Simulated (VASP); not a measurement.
Wanted: the native input for a VASP 6.6.1 run.

| Quantity | Value |
| --- | --- |
| Task | single point |
| Functional | PBE |
| Dispersion | D3(BJ) |
| Potentials or basis | VASP PAW PBE potentials, release 64 (B) |
| Cutoff | 420 eV |
| k mesh | 6 × 6 × 1 |
| Occupations | gaussian, width 0.1 eV |
| Spin | collinear spin |
| Starting moments | [1.0] μB |
| Dipole correction | yes |
| Further INCAR settings | ALGO = Normal; EDIFF = 1e-06; NBANDS = 12; NELMDL = -8 |

The structure of B lies in POSCAR:

```
B
1.0
    4.9121918800      0.0000000000      0.0000000000
   -2.4560959400      4.2541236400      0.0000000000
    0.0000000000      0.0000000000     31.5649155810
B
1
Direct
    0.8750000000      0.2500000000      0.7038091748
```

The input as run:

INCAR

```
SYSTEM = B
PREC = Accurate ; ENCUT = 420
EDIFF = 1E-6 ; ISMEAR = 0
SIGMA = 0.1 ; LREAL = .FALSE.
LASPH = .TRUE. ; NELM = 200
ALGO = Normal ; ISIF = 2
LWAVE = .FALSE. ; LCHARG = .FALSE.
ISPIN = 2 ; MAGMOM = 1
LORBIT = 11 ; LDIPOL = .TRUE.
IDIPOL = 3 ; DIPOL = 0.5 0.5 0.704
GGA = PE ; IVDW = 12
NBANDS = 12 ; GGA_COMPAT = .FALSE.
NELMDL = -8
```

KPOINTS

```
Automatic mesh
0
G
  6 6 1
  0 0 0
```

Potentials or basis: VASP PAW PBE potentials, release 64 (B).

Command:

```console
$ cat potpaw_PBE.64/B/POTCAR > POTCAR
$ mpirun -np 1 vasp_std > vasp.out
```

Results of the run:

* Band gap on the k mesh: zero (filled and empty bands overlap)
* Net moment: 1.00 μB per cell
* Site moments: B +0.40 μB
* Valence electrons inside the program's atomic spheres: B 1.33
* Dispersion energy per atom: -0.017 eV

Wall time 6.4 min on 1 thread of AMD EPYC 9755 128-Core Processor, on a shared host, peak memory 0.76 GiB.
